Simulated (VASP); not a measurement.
# Ba2O (I4/mmm) in VASP: single point with PBE

Aim: the single point of Ba2O with PBE.

Program: VASP 6.6.1. These are calculated values, not measurements. Logs are shortened: lines on timing, memory, paths and dates and some standing lists are left out, and cuts for length are marked.

### 1 The cell of the first run

Symmetry: I4/mmm, No. 139, tetragonal system. The conventional cell has a = 3.531 Å, b = 3.531 Å, c = 14.412 Å, α = 90.00°, β = 90.00°, γ = 90.00°. Within 3.9 Å of Ba (site symmetry 4mm) lie 4 O at 2.96 Å and 5 Ba at 3.18 to 3.53 Å. Within 3.9 Å of O (site symmetry 4/mmm) lie 8 Ba at 2.96 Å and 4 O at 3.53 Å.

### 2 Single point, PBE

Contents of INCAR:

```
SYSTEM = Ba2O
PREC = Accurate
ENCUT = 520
EDIFF = 1E-6
ISMEAR = 0
SIGMA = 0.1
LREAL = .False.
LASPH = .True.
NELM = 60
ALGO = Normal
ISIF = 2
LWAVE = .False.
LCHARG = .False.
GGA = PE
NBANDS = 20
```

Contents of KPOINTS:

```
Automatic mesh
0
Gamma
  18 18 18
  0 0 0
```

Contents of POSCAR:

```
Ba2O
1.0
   -1.7655315327      1.7655315327      7.2058230393
    1.7655315327     -1.7655315327      7.2058230393
    1.7655315327      1.7655315327     -7.2058230393
Ba O
2 1
Direct
    0.6102483165      0.6102483165      0.0000000000
    0.3897516835      0.3897516835      0.0000000000
    0.0000000000      0.0000000000      0.0000000000
```

Potentials or basis: VASP PAW PBE potentials, release 64 (Ba_sv, O).

On the command line:

```
cat potpaw_PBE.64/Ba_sv/POTCAR potpaw_PBE.64/O/POTCAR > POTCAR
mpirun -np 1 vasp_std > vasp.out
```

OUTCAR:

```text
SYSTEM = Ba2O
   PREC = Accurate
   ENCUT = 520
   EDIFF = 1E-6
   ISMEAR = 0
   LREAL = .False.
   LASPH = .True.
   NELM = 60
   ISIF = 2
   GGA = PE

 ion  position               nearest neighbor table
   1  0.610  0.610  0.000-   3 2.96   3 2.96   3 2.96   3 2.96   2 3.18   2 4.74   2 4.74   2 4.74
                             2 4.74
   2  0.390  0.390  0.000-   3 2.96   3 2.96   3 2.96   3 2.96   1 3.18   1 4.74   1 4.74   1 4.74
                             1 4.74
   3  0.000  0.000  0.000-   1 2.96   1 2.96   2 2.96   2 2.96   1 2.96   1 2.96   2 2.96   2 2.96

  LATTYP: Found a body centered tetragonal cell.
 ALAT       =     3.5310630654
 C/A-ratio  =     4.0813901683

  Lattice vectors:

 A1 = (  -1.7655315327,   1.7655315327,   7.2058230393)
 A2 = (   1.7655315327,  -1.7655315327,   7.2058230393)
 A3 = (   1.7655315327,   1.7655315327,  -7.2058230393)

Analysis of symmetry for initial positions (statically):
=====================================================================
 Subroutine PRICEL returns:
 Original cell was already a primitive cell.

 Routine SETGRP: Setting up the symmetry group for a
 body centered tetragonal supercell.

 Subroutine GETGRP returns: Found 16 space group operations
 (whereof 16 operations were pure point group operations)
 out of a pool of 16 trial point group operations.

The static configuration has the point symmetry D_4h.

Analysis of symmetry for dynamics (positions and initial velocities):
=====================================================================
 Subroutine PRICEL returns:
 Original cell was already a primitive cell.

 Routine SETGRP: Setting up the symmetry group for a
 body centered tetragonal supercell.

 Subroutine GETGRP returns: Found 16 space group operations
 (whereof 16 operations were pure point group operations)
 out of a pool of 16 trial point group operations.

The dynamic configuration has the point symmetry D_4h.

 Subroutine INISYM returns: Found 16 space group operations
 (whereof 16 operations are pure point group operations),
 and found     1 'primitive' translations

----------------------------------------------------------------------------------------

                                     Primitive cell

  volume of cell :      89.8451

  direct lattice vectors                    reciprocal lattice vectors
    -1.765531533  1.765531533  7.205823039     0.000000000  0.283200833  0.069388326
     1.765531533 -1.765531533  7.205823039     0.283200833  0.000000000  0.069388326
     1.765531533  1.765531533 -7.205823039     0.283200833  0.283200833  0.000000000

  length of vectors
     7.626145085  7.626145085  7.626145085     0.291577522  0.291577522  0.400506458

[... 85 lines left out ...]
   NSW    =      0    number of steps for IOM
   IBRION =     -1    ionic relax: 0-MD 1-quasi-New 2-CG
   NFREE  =      0    steps in history (QN), initial steepest desc. (CG)
   ISIF   =      2    stress and relaxation
   ISYM   =      2    0-nonsym 1-usesym 2-fastsym
   POTIM  = 0.5000    time-step for ionic-motion
   TEBEG  =    0.0;   TEEND  =   0.0 temperature during run
   PSTRESS=    0.0 pullay stress
   NELECT =      26.0000    total number of electrons
   NUPDOWN=      -1.0000    fix difference up-down
   EMIN   =  10.00;   EMAX   =-10.00  energy-range for DOS
   EFERMI =   0.00;   METHOD = LEGACY
   ISMEAR =     0;   SIGMA  =   0.10  broadening in eV -4-tet -1-fermi 0-gaus
   EFERMI_NEDOS =   21; number of points for ismear=-14 and -15
   IALGO  =     38    algorithm
   IMIX   =      4    mixing-type and parameters
     AMIX     =   0.40;   BMIX     =  1.00
     AMIX_MAG =   1.60;   BMIX_MAG =  1.00
  volume/ion in A,a.u.               =      29.95       202.10
  Fermi-wavevector in a.u.,A,eV,Ry     =   1.082849  2.046287 15.953664  1.172561
  Thomas-Fermi vector in A             =   2.218900
   LORBIT       =      0    0 simple, 1 ext, 2 COOP (PROOUT), +10 PAW based schemes
   GGA     = PE    functional components
   LHFCALC =     F    Hartree Fock is set to
   AEXX    =    0.0000 exact exchange contribution
   IVDW    =     0    specifies the selected vdW correction
   LEPSILON=     F    determine dielectric tensor
   LRPA    =     F    only Hartree local field effects (RPA)
 non-spin polarized calculation
 Gauss-broadening in eV      SIGMA  =   0.10
  energy-cutoff  :      520.00
  volume of cell :       89.85
 maximum number of plane-waves:      2447
 NGX is ok and might be reduce to    60

 number of electron      26.0000001 magnetization

 Free energy of the ion-electron system (eV)
  ---------------------------------------------------
  ext. energy  EPLUGINS =         0.00000000
  ---------------------------------------------------
  free energy    TOTEN  =       -12.27953509 eV

  energy without entropy =      -12.26813878  energy(sigma->0) =      -12.27383694

 E-fermi :   3.6299     XC(G=0):  -9.0200

 val. band max:        3.6251741933   @ k =   0.4444   0.1667   0.1111
 cond. band min:       3.6310197532   @ k =  -0.4444   0.5000   0.3889
 fundamental gap:      0.0058455599
 Fermi energy:         3.6299338177

 k-point     1 :       0.0000    0.0000    0.0000
  band No.  band energies     occupation
      1     -25.6654      2.00000
      2     -25.3686      2.00000
      3     -14.3878      2.00000
      4     -11.1877      2.00000
      5      -9.9980      2.00000
      6      -9.9980      2.00000
[... 541 lines left out ...]
     19       7.7498      0.00000
     20       8.0281      0.00000

 [... further k-points ...]

------------------------ aborting loop because EDIFF is reached ----------------------------------------

  FORCE on cell =-STRESS in cart. coord.  units (eV):
  Direction    XX          YY          ZZ          XY          YZ          ZX
  --------------------------------------------------------------------------------------
  -------------------------------------------------------------------------------------
  Total        0.5553411      0.5553411      0.6364974      0.0000000     -0.0000000      0.0000000
  in kB        9.9032064      9.9032064     11.3504393      0.0000000     -0.0000000      0.0000000
  external PRESSURE =      10.3856174 kB  Pullay stress =       0.0000000 kB

 VOLUME and BASIS-vectors are now :
 -----------------------------------------------------------------------------
  energy-cutoff  :      520.00
  volume of cell :       89.85
      direct lattice vectors                 reciprocal lattice vectors
    -1.765531533  1.765531533  7.205823039     0.000000000  0.283200833  0.069388326
     1.765531533 -1.765531533  7.205823039     0.283200833  0.000000000  0.069388326
     1.765531533  1.765531533 -7.205823039     0.283200833  0.283200833  0.000000000

 POSITION                                       TOTAL-FORCE (eV/Angst)
 -----------------------------------------------------------------------------------
      0.00000      0.00000      8.79468         0.000000      0.000000      0.202430
      0.00000      0.00000      5.61696        -0.000000     -0.000000     -0.202430
      0.00000      0.00000      0.00000        -0.000000     -0.000000     -0.000000
 -----------------------------------------------------------------------------------
    total drift:                                0.000000      0.000000     -0.000000

  FREE ENERGIE OF THE ION-ELECTRON SYSTEM (eV)
  ---------------------------------------------------
  free  energy   TOTEN  =       -12.2795350901 eV

  energy  without entropy=      -12.2681387846  energy(sigma->0) =      -12.27383694
```

Run time: 30 min. Hardware: 1 thread of AMD EPYC 9R45 (Zen 5), shared host; peak memory 1 GiB.

What came out:

```yaml
Free_energy: -12.2795 eV
Pressure: 1.0 GPa
Largest_force: 0.202 eV/Å
Band_gap_on_the_k_mesh: zero (bands 13 and 14 overlap by 0.88 eV)
```

Forces on the atoms (eV/Å):
```
Ba   0.000  0.000  0.202
Ba   0.000  0.000 -0.202
O    0.000  0.000  0.000
```

Stress tensor (GPa, compression positive):
```
0.99 0.00 0.00
0.00 0.99 0.00
0.00 0.00 1.14
```

Caveat: spin-orbit coupling is left out, which moves the levels of the heavy elements.
